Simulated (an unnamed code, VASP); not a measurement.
AgCl: VASP beside the unnamed code

INCAR

```
SYSTEM = AgCl
PREC     = Accurate       ! precision mode
ENCUT    = 520            ! plane-wave cutoff, eV
EDIFF    = 1E-8           ! SCF threshold, eV
ISMEAR   = -1             ! smearing method
SIGMA    = 0.01           ! smearing width, eV
LREAL    = .FALSE.        ! projectors in reciprocal space
LASPH    = .TRUE.         ! aspherical terms in the spheres
NELM     = 80             ! most SCF steps
ALGO     = Normal         ! electronic algorithm
ISIF     = 2              ! what is computed and relaxed
LWAVE    = .FALSE.        ! write WAVECAR
LCHARG   = .FALSE.        ! write CHGCAR
GGA      = PE             ! functional
LEFG     = .TRUE.       
NBANDS   = 16             ! bands
```

File KPOINTS:

```
Automatic mesh
0
G
  9 9 9
  0 0 0
```

Contents of POSCAR:

```
AgCl
1.0
    3.4339730000      0.0171698650      0.0171698650
    0.0171698650      3.4339730000      0.0171698650
    0.0171698650      0.0171698650      3.4339730000
Ag Cl
1 1
Direct
    0.0000000000      0.0000000000      0.0000000000
    0.5000000000      0.5000000000      0.5000000000
```

Input for the unnamed code:

```yaml
crystal:
  lattice:
    - [3.433973, 0.017169865, 0.017169865]
    - [0.017169865, 3.433973, 0.017169865]
    - [0.017169865, 0.017169865, 3.433973]
  atoms:
    - { symbol: Ag, position: [0.0, 0.0, 0.0] }
    - { symbol: Cl, position: [0.5, 0.5, 0.5] }
kpoints:
  mp_grid: { grid: [9, 9, 9] }
scf:
  occupations: { method: fermi_dirac, width: 0.01 }
hamiltonian:
  xc: pbe
  pseudopotentials: { kind: all_electron, datasets: crystal }
output:
  forces: true
  stress: true
  eigenvalues: true
  efg: { contact_densities: true }
```

Change from the starting cell: equal xy, yz and zx shear strains of +1 %, crystal datasets.

Alike in both runs: task electric field gradients; functional PBE; k mesh 9 × 9 × 9; occupations fermi-dirac, width 0.01 eV; no spin polarisation.

|  | VASP | unnamed code |
| --- | --- | --- |
| version | VASP 6.6.1 | unnamed code |
| potentials or method | VASP PAW PBE potentials, release 64 (Ag, Cl), cutoff 520 eV | all-electron PAW with datasets made for the crystal, scalar-relativistic |

|  | VASP | unnamed code | unnamed code less VASP |
| --- | --- | --- | --- |
| gap on the k mesh at the Fermi level (eV) | 0.58 | 0.58 | +0.001 |
| pressure (GPa) | -0.2 | -0.1 | +0.13 |
| traceless stress, the component that is largest in VASP (GPa) | 0.12 | 0.12 | -0.002 |
| size of Vzz on the site where it differs most (V/Å²) | 4.2 | 3.9 | -0.27 |

The unnamed code ran all-electron here, and VASP with PAW potentials.

Run times:

- unnamed code: 5 s of wall time on 1 thread of an Intel Xeon 6975P-C (Granite Rapids), started by `dft run input.yaml --threads 1 --pin off --max-ram 3072MiB --backend cpu --events-out ev --progress --plain --runs-dir out`.

Each run was timed once on a host shared with other jobs, which can slow it. A run may also have computed things that aren't shown. The unnamed code was a development build.
